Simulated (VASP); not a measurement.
Input of a VASP 6.6.1 run:

The input INCAR:

```
SYSTEM = MgB2
ALGO = Normal
EDIFF = 1E-6
ENCUT = 600
GGA = PS
GGA_COMPAT = .False.
ISIF = 2
ISMEAR = -1
LASPH = .True.
LCHARG = .True.
LELF = .True.
LREAL = .False.
LVHAR = .True.
LWAVE = .False.
NBANDS = 11
NELM = 120
PREC = Accurate
SIGMA = 0.1
```

Contents of KPOINTS:

```
k-points
0
Gamma
  10 10 8
  0 0 0
```

Contents of POSCAR:

```
MgB2
1.0
    3.0676573778      0.0000000000      0.0000000000
   -1.5338286889      2.6566692193      0.0000000000
    0.0000000000      0.0000000000      3.4880173483
Mg B
1 2
Direct
    0.0000000000      0.0000000000      0.0000000000
    0.3333333333      0.6666666667      0.5000000000
    0.6666666667      0.3333333333      0.5000000000
```

Potentials or basis: VASP PAW PBE potentials, release 64 (Mg, B).

The run is started by

```console
$ cat potpaw_PBE.64/Mg/POTCAR potpaw_PBE.64/B/POTCAR > POTCAR
$ mpirun -np 1 vasp_std > vasp.out
```

Problem. Estimate the pressure.

Solution. 0.0 GPa.

Problem. What does it give for the band gap on the k mesh?

Solution. Zero (bands 4 and 5 overlap by 2.54 eV).

Stress tensor (GPa, compression positive):
```
 0.03  0.00  0.00
 0.00  0.03  0.00
 0.00  0.00 -0.18
```

Caveat: the PAW data sets were made with another functional, which shifts forces and pressure a little.

Timing: the PBEsol single point behind this (3 atoms in its input) took 21 s of wall time on one MPI rank of Intel Xeon 8481C. The host was shared with other jobs.
